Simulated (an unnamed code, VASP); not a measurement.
## One calculation of C, two programs

```xyz
2
Lattice="0.0000 1.9840 3.3060 1.1994 0.0000 3.3060 1.1994 1.9840 0.0000" Properties=species:S:1:pos:R:3 pbc="T T T"
C     1.1994    0.6614    3.3060
C     1.1994    3.3065    3.3060
```

Change from the starting cell: volume 7.867 Å^3 an atom, stretch along b over the lengths across it, relative to the relaxed cell 0.9555.

Alike in both runs: task single point; functional PBE; dispersion D3(BJ); k mesh 18 × 18 × 18; occupations gaussian, width 0.03 eV; no spin polarisation.

|  | VASP | unnamed code |
| --- | --- | --- |
| version | VASP 6.6.1 | unnamed code |
| potentials or method | VASP PAW PBE potentials, release 64 (C) | scalar-relativistic, plane waves, PAW |
| plane-wave cutoff (eV) | 520 | 520 |
| valence electrons in the cell | 8 | 8 |

|  | VASP | unnamed code | unnamed code less VASP |
| --- | --- | --- | --- |
| gap on the k mesh at the Fermi level (eV) | 0.03 | 0.03 | +0.001 |
| least direct gap on the mesh (eV) | 0.03 | 0.03 | +0.001 |
| rms of the force components (eV/Å) | 0.738 | 0.734 | -0.0035 |

Atom by atom the forces differ by 0.004 eV/Å (rms over components).

Time and hardware:

|  | VASP | unnamed code |
| --- | --- | --- |
| wall time | not given | 3.7 s |
| run on | 1 core | 1 thread |
| processor | AMD EPYC 7R13 (Zen 3) | AMD EPYC 9R45 (Zen 5) |
| launch command | `mpirun -np 1 vasp_std > vasp.out` | `dft run input.yaml --threads 1 --pin off --max-ram 2048MiB --backend cpu --events-out ev --progress --plain --runs-dir out` |

Each run was timed once on a host shared with other jobs, which can slow it. A time includes anything else that the run computed. The unnamed code was a development build.
